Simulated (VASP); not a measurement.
# Cu2IBr: single point with PBE

Cu2IBr:

```xyz
4
Lattice="1.9685 1.1365 6.3876 -1.9685 1.1365 6.3876 0.0000 -2.2731 6.3876" Properties=species:S:1:pos:R:3 pbc="T T T"
Cu    0.0000    0.0000   14.3907
Cu    0.0000    0.0000    4.7721
I     0.0000    0.0000    0.0000
Br    0.0000    0.0000    9.5814
```

```json
{
 "Program": "VASP 6.6.1",
 "Task": "single point",
 "Functional": "PBE",
 "Potentials or basis": "VASP PAW PBE potentials, release 64 (Cu, I, Br)",
 "Cutoff": "600 eV",
 "k mesh": "3 × 3 × 3",
 "Occupations": "gaussian, width 0.01 eV",
 "Spin": "no spin polarisation",
 "Dipole correction": "no",
 "Further INCAR settings": "ALGO = Normal; EDIFF = 1e-06; NBANDS = 26"
}
```

```
Pressure               : 1.8 GPa
Largest force          : 0.054 eV/Å
Band gap on the k mesh : 0.36 eV
```

Forces on the atoms (eV/Å):
```
Cu   0.000  0.000  0.054
Cu   0.000  0.000 -0.054
I    0.000  0.000  0.000
Br   0.000  0.000  0.000
```

Stress tensor (GPa, compression positive):
```
2.28 0.00 0.00
0.00 2.28 0.00
0.00 0.00 0.84
```

Levels at points of the mesh, in eV from the valence-band top:
```csv
k point,band 14,band 15,band 16,band 17,band 18,band 19,band 20,band 21,band 22,band 23
"(0.00, 0.00, 0.00)",-1.67,-1.67,-1.58,0.00,0.00,0.36,2.92,4.84,4.84,5.99
```

Wall time 64 s on 1 thread of Intel Xeon 8481C (shared host), peak memory 0.37 GiB.

Caveat: the k points lie up to 0.62 Å⁻¹ apart; semilocal functionals underestimate gaps, and a narrow one can read as zero; spin-orbit coupling is left out, which moves the levels of the heavy elements.
